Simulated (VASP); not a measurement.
The system is SnO.

```xyz
4
Lattice="3.7986 0.0000 0.0000 0.0000 3.7986 0.0000 0.0000 0.0000 4.8408" Properties=species:S:1:pos:R:3 pbc="T T T"
Sn    1.8993    0.0000    1.1468
Sn    0.0000    1.8993    3.6940
O     0.0000    0.0000    0.0000
O     1.8993    1.8993    0.0000
```

- Program: VASP 6.6.1
- Task: relaxation of cell and atoms
- Functional: PBE
- Dispersion: D4
- Potentials or basis: VASP PAW PBE potentials, release 64 (Sn_d, O)
- Cutoff: 600 eV
- k mesh: 6 × 6 × 4
- Occupations: methfessel-paxton, width 0.05 eV
- Spin: no spin polarisation

At the start: pressure 2.7 GPa; volume 17.46 Å³/atom.

Question: Where does the relaxation end?

Answer: Over 13 steps the energy falls by 7.4 meV/atom and the volume is 17.22 Å³/atom (-1.4 %); space group P4/nmm (No. 129, to 0.1 Å) before and after.

Step by step:
```
step  energy change (eV)  largest force (eV/Å)  pressure (GPa)  volume (Å³)
   1              0.0000                0.5999            2.69        69.85
   2              0.0001                0.4710           -2.92        72.86
   3             -0.0210                0.0478           -0.25        71.32
   4             -0.0226                0.0543           -0.24        71.13
   5             -0.0261                0.0728           -0.20        70.57
   6             -0.0259                0.1013           -0.01        69.42
   7             -0.0272                0.0912           -0.11        70.00
   8             -0.0288                0.0028           -0.32        69.54
   9             -0.0290                0.0492           -0.45        69.28
  10             -0.0294                0.0189            0.14        68.63
  11             -0.0295                0.0260           -0.06        68.84
  12             -0.0295                0.0261           -0.07        68.85
  13             -0.0296                0.0014           -0.02        68.88
```

Final structure:
```
CELL_PARAMETERS angstrom
3.82683 0.00000 0.00000
0.00000 3.82683 0.00000
0.00000 0.00000 4.70361
ATOMIC_POSITIONS crystal
Sn 0.50000 0.00000 0.24806
Sn 0.00000 0.50000 0.75194
O 0.00000 0.00000 0.00000
O 0.50000 0.50000 0.00000
```

The PBE+D4 cell relaxation behind this (4 atoms in its input) took 6.7 min of wall time on one MPI rank of Intel Xeon (Emerald Rapids). Command: `mpirun -np 1 vasp_std > vasp.out`. The host was shared, so the time is rough.
